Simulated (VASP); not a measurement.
A run of VASP 6.6.1:

Contents of POSCAR:

```
C
1.0
    2.7175623112     -0.0543884393     -0.0104516835
   -1.4058829257      2.3552909659     -0.0758219365
   -0.0344816177     -0.3087534819      7.7875134175
C
8
Direct
    0.0073047504     -0.0272441891      0.0984601329
    0.0488015761      0.0105714828      0.5939843833
    0.0081381703      0.0034272674      0.3996484018
   -0.0118800715      0.0474765992      0.9055065891
    0.3450525685      0.6756460386      0.1559310587
    0.6452773949      0.3156530315      0.6506626732
    0.3079004882      0.6406871807      0.3507723830
    0.6494051230      0.3337825889      0.8450343780
```

File INCAR.step1:

```
ALGO     = Normal         # electronic algorithm
EDIFF    = 1E-4           # SCF threshold, eV
ENCUT    = 520            # plane-wave cutoff, eV
GGA      = PE             # functional
ISMEAR   = 0              # smearing method
LASPH    = True           # aspherical terms in the spheres
LCHARG   = False          # write CHGCAR
LREAL    = False          # projectors in reciprocal space
LWAVE    = True           # write WAVECAR
NBANDS   = 26             # bands
NELM     = 100            # most SCF steps
PREC     = Accurate       # precision mode
SIGMA    = 0.05           # smearing width, eV
```

The input INCAR.step2:

```
ALGO     = Normal         # electronic algorithm
EDIFF    = 1E-6           # SCF threshold, eV
ENCUT    = 520            # plane-wave cutoff, eV
ISIF     = 2              # what is computed and relaxed
ISMEAR   = 0              # smearing method
ISTART   = 1            
LASPH    = True           # aspherical terms in the spheres
LCHARG   = False          # write CHGCAR
LMIXTAU  = True         
LREAL    = False          # projectors in reciprocal space
LWAVE    = False          # write WAVECAR
METAGGA  = R2SCAN         # meta-GGA
NBANDS   = 26             # bands
NELM     = 100            # most SCF steps
PREC     = Accurate       # precision mode
SIGMA    = 0.05           # smearing width, eV
```

File KPOINTS:

```
k-points
0
Gamma
  12 12 4
```

Potentials or basis: VASP PAW PBE potentials, release 64 (C).

The run is started by

```console
$ cat potpaw_PBE.64/C/POTCAR > POTCAR
$ cp INCAR.step1 INCAR
$ mpirun -np 1 vasp_std > vasp.out
$ cp INCAR.step2 INCAR
$ mpirun -np 1 vasp_std > vasp.out
```

Hardware: 1 thread of Intel Xeon 8259CL (shared host).

Estimate the wall time of this run.

Run time: 27 min on 1 thread of Intel Xeon 8259CL (shared host), peak memory 0.35 GiB. Counts: k points 292.
